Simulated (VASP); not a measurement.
Set up this calculation in VASP 6.6.1, as the native input.

```
Task                   : single point
Functional             : PBE
Potentials or basis    : VASP PAW PBE potentials, release 64 (Rb_sv)
Cutoff                 : 520 eV
k mesh                 : 5 × 5 × 7
Occupations            : fermi-dirac, width 0.08 eV
Spin                   : no spin polarisation
Dipole correction      : no
Further INCAR settings : ALGO = Normal; EDIFF = 1e-06; NBANDS = 20
```

The structure of Rb lies in POSCAR:

```
Rb
1.0
    7.4930833767      0.0000000000      0.0000000000
   -3.7465416883      6.4892005569      0.0000000000
    0.0000000000      0.0000000000      4.4653604517
Rb
3
Direct
    0.0000000000      0.0000000000      0.0000000000
    0.3333333333      0.6666666667      0.5000000000
    0.6666666667      0.3333333333      0.5000000000
```

This isn't the form of Rb at room conditions, which is bcc.

These files were run (other wordings do the same):

INCAR

```
SYSTEM = Rb
PREC = Accurate
ENCUT = 520
EDIFF = 1E-6
ISMEAR = -1
SIGMA = 0.08
LREAL = .FALSE.
LASPH = .TRUE.
NELM = 80
ALGO = Normal
ISIF = 2
LWAVE = .FALSE.
LCHARG = .TRUE.
GGA = PE
LELF = .TRUE.
LVHAR = .TRUE.
NBANDS = 20
```

KPOINTS

```
Automatic mesh
0
G
  5 5 7
  0 0 0
```

Potentials or basis: VASP PAW PBE potentials, release 64 (Rb_sv).

Run with:

```console
$ cat potpaw_PBE.64/Rb_sv/POTCAR > POTCAR
$ mpirun -np 1 vasp_std > vasp.out
```

It gave:

```yaml
Pressure: 1.0 GPa
Band_gap_on_the_k_mesh: zero (an odd number of electrons rules out a gap without spin polarisation)
```

Wall time 34 s on 1 thread of Intel(R) Xeon(R) 6975P-C (Granite Rapids), with other jobs on the host, peak memory 0.32 GiB.
